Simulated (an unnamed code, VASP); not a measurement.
## One calculation of SnO, two programs

```
Sn O
1.0
     3.79265    0.00000    0.00000
     0.00000    3.79265    0.00000
     0.00000    0.00000    4.75821
Sn O
2 2
Direct
  0.50000 0.00000 0.24103
  0.00000 0.50000 0.75897
  0.00000 0.00000 0.00000
  0.50000 0.50000 0.00000
```

Alike in both runs: task single point; functional PBE; k mesh 6 × 6 × 6; occupations fermi-dirac, width 0.02 eV; non-collinear spin, spin-orbit coupling.

|  | VASP | unnamed code |
| --- | --- | --- |
| version | VASP 6.6.1 | unnamed code |
| potentials or method | VASP PAW PBE potentials, release 64 (Sn_d, O) | plane waves, PAW |
| plane-wave cutoff (eV) | 600 | 420 |
| valence electrons in the cell | 40 | 40 |

The unnamed code gave:

| Quantity | Value |
| --- | --- |
| pressure (GPa) | 5.3 |
| traceless stress, the component that is largest in VASP (GPa) | -0.58 |
| rms of the force components (eV/Å) | 0.204 |

Q: What did VASP give for the same quantities?

A: Pressure (GPa): 5.5; traceless stress, the component that is largest in VASP (GPa): -0.57; rms of the force components (eV/Å): 0.238.

Atom by atom the forces differ by 0.034 eV/Å (rms over components). With one functional, cell and mesh, what is left measures potentials, basis and numerics.

How long it took:

- unnamed code: 11 s of wall time on 2 threads (processor not recorded), started by `dft run input.yaml --threads 2 --pin off --max-ram 2211MiB --backend cpu --events-out ev --progress --plain --runs-dir out`.

Each time is that of a single run on a shared host, so it is rough. A run may also have computed things that aren't shown. The unnamed code was a development build. These times show the scale of the cost.
